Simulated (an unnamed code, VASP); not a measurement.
# Two plane-wave programs on GaAs

```
Ga As
1.0
    -0.01446    2.81588    2.84219
     2.81588   -0.01446    2.84219
     2.80142    2.80142    0.00000
Ga As
1 1
Direct
  0.99928 0.99928 0.00072
  0.25072 0.25072 0.24928
```

Alike in both runs: task single point; functional PBEsol; k mesh 10 × 10 × 10; no spin polarisation.

|  | VASP | unnamed code |
| --- | --- | --- |
| version | VASP 6.6.1 | unnamed code |
| potentials or method | VASP PAW PBE potentials, release 64 (Ga_d, As) | scalar-relativistic, plane waves, PAW |
| plane-wave cutoff (eV) | 500 | 600 |
| occupations | gaussian, width 0.01 eV | fixed |
| valence electrons in the cell | 18 | 28 |

|  | VASP | unnamed code | unnamed code less VASP |
| --- | --- | --- | --- |
| gap on the k mesh at the Fermi level (eV) | 0.41 | 0.40 | -0.010 |
| least direct gap on the mesh (eV) | 0.41 | 0.40 | -0.010 |

VASP's potentials were made for PBE, not for PBEsol, and the unnamed code warns of the same on its side. VASP's potentials hold 18 valence electrons a cell and the unnamed code's 28, so a difference there can come from the potentials and not from the codes.

Time and hardware:

|  | VASP | unnamed code |
| --- | --- | --- |
| wall time | not given | 7.7 s |
| run on | 1 core | 3 threads |
| processor | Intel Xeon 8259CL | Intel Xeon at 2.3 GHz |
| launch command | `mpirun -np 1 vasp_std > vasp.out` | `dft run input.yaml --threads 3 --pin off --max-ram 6144MiB --backend cpu --events-out ev --progress --plain --runs-dir out` |

Each run was timed once on a shared host, so it is rough. A run may also have computed things that aren't shown. The unnamed code was a development build. These times show the scale of the cost.
